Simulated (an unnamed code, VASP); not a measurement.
Na2ICl: VASP beside the unnamed code

```
Na I Cl
1.0
     7.22418    0.00000    0.00000
     0.00000    4.43034    0.00000
     0.00004    0.00000    7.46960
Na I Cl
4 2 2
Direct
  0.53302 0.00000 0.74363
  0.99824 0.50000 0.75634
  0.53302 0.00000 0.25638
  0.99824 0.50000 0.24366
  0.17386 0.00000 0.50000
  0.35700 0.50000 0.00000
  0.68091 0.50000 0.50000
  0.85072 0.00000 0.00000
```

Alike in both runs: task single point; functional PBE; k mesh 3 × 4 × 3; occupations fermi-dirac, width 0.0184 eV; no spin polarisation.

|  | VASP | unnamed code |
| --- | --- | --- |
| version | VASP 6.6.1 | unnamed code |
| potentials or method | VASP PAW PBE potentials, release 64 (Na_pv, I, Cl), cutoff 520 eV | PAW plane waves |
| valence electrons in the cell | 56 | 84 |

|  | VASP | unnamed code | unnamed code less VASP |
| --- | --- | --- | --- |
| gap on the k mesh at the Fermi level (eV) | 3.47 | 3.48 | +0.003 |
| pressure (GPa) | -0.5 | -0.5 | 0.00 |
| traceless stress, the component that is largest in VASP (GPa) | 0.59 | 0.59 | 0.000 |
| rms of the force components (eV/Å) | 0.080 | 0.080 | -0.0005 |

Atom by atom the forces differ by 0.001 eV/Å (rms over components). With one functional, cell and mesh, what is left measures potentials, basis and numerics. VASP's potentials hold 56 valence electrons a cell and the unnamed code's 84, so a difference there can come from the potentials and not from the codes.

Spin-orbit coupling is off throughout.

How long it took:

- unnamed code: 23 s of wall time on 1 thread of an Arm Neoverse V2, started by `dft run input.yaml --threads 1 --pin off --max-ram 2560MiB --backend cpu --events-out ev --progress --plain --runs-dir out`.

Each time is that of a single run on a shared host, so it is rough. A run may also have computed things that aren't shown. The unnamed code was a development build.
